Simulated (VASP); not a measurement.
Runs of VASP 6.6.1 on VO2. The structure is that of space group P4_2/mnm (No. 136), or close to it. The cells are those of the table. 

```tsv
task	level	potentials or basis	U	cell	gap on the mesh (eV)	pressure (GPa)	moment (μB)	largest force (eV/Å)
single point	LDA	VASP PAW LDA potentials, release 64 (V_sv, O)	-	a = 4.477, b = 4.477, c = 3.024 Å, 6 atoms	none	-18.3	2.00	0.32
single point	LDA+U	VASP PAW LDA potentials, release 64 (V_sv, O)	V d U = 1.0 eV	a = 4.507, b = 4.507, c = 3.044 Å, 6 atoms	none	(a)	2.00	0.29
relaxation of cell and atoms	revPBE+D3(BJ)	VASP PAW PBE potentials, release 64 (V_sv, O)	-	relaxed from a = 4.507, b = 4.507, c = 3.044 Å, 6 atoms	none	0.0	2.00	-
single point	SVWN5	VASP PAW PBE potentials, release 64 (V_sv, O)	-	a = 4.415, b = 4.415, c = 2.982 Å, 6 atoms	none	-9.4	2.00	0.30
single point	RPBE	VASP PAW PBE potentials, release 64 (V_sv, O)	-	a = 4.507, b = 4.507, c = 3.044 Å, 6 atoms	none	-3.1	2.00	0.22
```

Alike in all rows: spin collinear, ferromagnetic start; k mesh 6 × 6 × 9; cutoff (eV) 600; smearing fermi-dirac 0.05 eV.

Q: Fill in the values left out.

A: (a) -20.5.

Caveats: semilocal functionals often make such compounds metallic where correlation or magnetic order opens a gap, which also shifts bond lengths (at least some runs); the PAW data sets were made with another functional, which shifts forces and pressure a little (at least some runs); the stress differs along the axes, from -32 to -11 GPa (at least some runs); the stress differs along the axes, from -33 to -14 GPa (at least some runs); the stress differs along the axes, from -24 to -2 GPa (at least some runs); the stress differs along the axes, from -14 to 3 GPa (at least some runs).

A gap of «none» marks levels without a gap at the run's occupations.

Wall times with 6 atoms in the input: SVWN5 single point, 1.9 min; LDA single point, 5.4 min; LDA+U single point, 8.1 min; RPBE single point, 9.7 min; revPBE+D3(BJ) cell relaxation, 25 min. They ran on one MPI rank of Intel Xeon 6975P-C (Granite Rapids) or virtual AMD Turin. Launch command: `mpirun -np 1 vasp_std > vasp.out`. Each time covers all that its run computed. The hosts were shared with other jobs, which can slow a run.
